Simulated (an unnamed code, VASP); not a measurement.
# Ti3Al in VASP and in the unnamed code

File INCAR:

```
PREC     = Accurate       # precision mode
ENCUT    = 520            # plane-wave cutoff, eV
EDIFF    = 1E-7           # SCF threshold, eV
ISMEAR   = 0              # smearing method
SIGMA    = 0.1            # smearing width, eV
LREAL    = False          # projectors in reciprocal space
LASPH    = True           # aspherical terms in the spheres
NELM     = 100            # most SCF steps
ALGO     = Fast           # electronic algorithm
ISIF     = 2              # what is computed and relaxed
LWAVE    = False          # write WAVECAR
LCHARG   = False          # write CHGCAR
NBANDS   = 28             # bands
```

File KPOINTS:

```
regular mesh
0
Gamma
  9 9 2
```

POSCAR

```
Ti3Al
1.0
    2.9275422200      0.0000000000      0.0000000000
   -1.4637711100      2.5353259400      0.0000000000
    0.0000000000      0.0000000000      9.2263620000
Ti Al
3 1
Direct
    0.6666666700      0.3333333300      0.0000000000
    0.3333333300      0.6666666700      0.7505940000
    0.3333333300      0.6666666700      0.2494060000
    0.6666666700      0.3333333300      0.5000000000
```

Input for the unnamed code:

```yaml
crystal:
  lattice:
    - [2.92754222, 0.0, 0.0]
    - [-1.46377111, 2.53532594, 0.0]
    - [0.0, 0.0, 9.226362]
  atoms:
    - { symbol: Ti, position: [0.66666667, 0.33333333, 0.0] }
    - { symbol: Ti, position: [0.33333333, 0.66666667, 0.750594] }
    - { symbol: Ti, position: [0.33333333, 0.66666667, 0.249406] }
    - { symbol: Al, position: [0.66666667, 0.33333333, 0.5] }
basis:
  ecutwfc: 420
kpoints:
  mp_grid: { grid: [9, 9, 2] }
hamiltonian:
  xc: lda
  pseudopotentials: { kind: paw, paw: { folder: soft_1 } }
scf:
  occupations: { method: gaussian, width: 0.1 }
output:
  forces: true
  stress: true
  eigenvalues: true
```

Alike in both runs: task single point; functional LDA; k mesh 9 × 9 × 2; occupations gaussian, width 0.1 eV; no spin polarisation.

|  | VASP | unnamed code |
| --- | --- | --- |
| version | VASP 6.6.1 | unnamed code |
| potentials or method | VASP PAW LDA potentials, release 64 (Ti_sv, Al) | scalar-relativistic, plane waves, PAW |
| plane-wave cutoff (eV) | 520 | 420 |
| valence electrons in the cell | 39 | 39 |

The unnamed code gave:

| Quantity | Value |
| --- | --- |
| gap on the k mesh at the Fermi level (eV) | none |
| pressure (GPa) | -7.1 |
| traceless stress, the component that is largest in VASP (GPa) | -0.33 |
| rms of the force components (eV/Å) | 0.062 |

Which values does VASP return?

gap on the k mesh at the Fermi level (eV): none; pressure (GPa): -7.1; traceless stress, the component that is largest in VASP (GPa): -0.28; rms of the force components (eV/Å): 0.064.

The unnamed code warns that its potentials were made for another functional, while VASP's fit it. LDA's correlation is that of Perdew and Zunger in VASP and of Perdew and Wang (1992) in the unnamed code. Atom by atom the forces differ by 0.003 eV/Å (rms over components). A gap of «none» marks a metal or a gap that the smearing closes.

How long it took:

- unnamed code: 0.74 s of wall time on 4 threads of an Intel Xeon Platinum 8488C (Sapphire Rapids), started by `dft run input.yaml --threads 4 --pin off --max-ram 10240MiB --backend cpu --events-out ev --progress --plain --runs-dir out`.

Each time is that of a single run on a host shared with other jobs, which can slow it. A run may also have computed things that aren't shown. The unnamed code was a development build.
